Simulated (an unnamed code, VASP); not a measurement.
One calculation of Sn2TeSe, two programs

```xyz
4
Lattice="2.2258 1.2851 7.2459 -2.2258 1.2851 7.2459 0.0000 -2.5701 7.2459" Properties=species:S:1:pos:R:3 pbc="T T T"
Se    2.2258    1.2851    7.2459
Te    0.0000    0.0000   10.8688
Sn    0.0000    0.0000    5.5558
Sn    0.0000    0.0000   16.1819
```

Alike in both runs: task single point; functional PBE; k mesh 6 × 6 × 6; occupations fermi-dirac, width 0.02 eV; no spin polarisation.

```csv
,VASP,unnamed code
version,VASP 6.6.1,unnamed code
potentials or method,"VASP PAW PBE potentials, release 64 (Se, Te, Sn_d)","plane waves, PAW"
plane-wave cutoff (eV),520,420
valence electrons in the cell,40,60
```

```tsv
	VASP	unnamed code	unnamed code less VASP
pressure (GPa)	-1.2	-1.2	+0.03
rms of the force components (eV/Å)	0.004	0.004	-0.0001
```

Atom by atom the forces differ by 0.000 eV/Å (rms over components). The functional is the same, so the differences come from potentials, cutoffs and numerics. VASP's potentials hold 40 valence electrons a cell and the unnamed code's 60, so a difference there can come from the potentials and not from the codes.

Spin-orbit coupling is off throughout.

Cost of the runs:

- unnamed code: 2.8 s of wall time on 2 threads of an Intel Xeon Platinum 8488C (Sapphire Rapids), started by `dft run input.yaml --threads 2 --pin off --max-ram 2764MiB --backend cpu --events-out ev --progress --plain --runs-dir out`.

Each time is that of a single run on a shared host, so it is rough. A time includes anything else that the run computed. The unnamed code was a development build. These times show the scale of the cost.
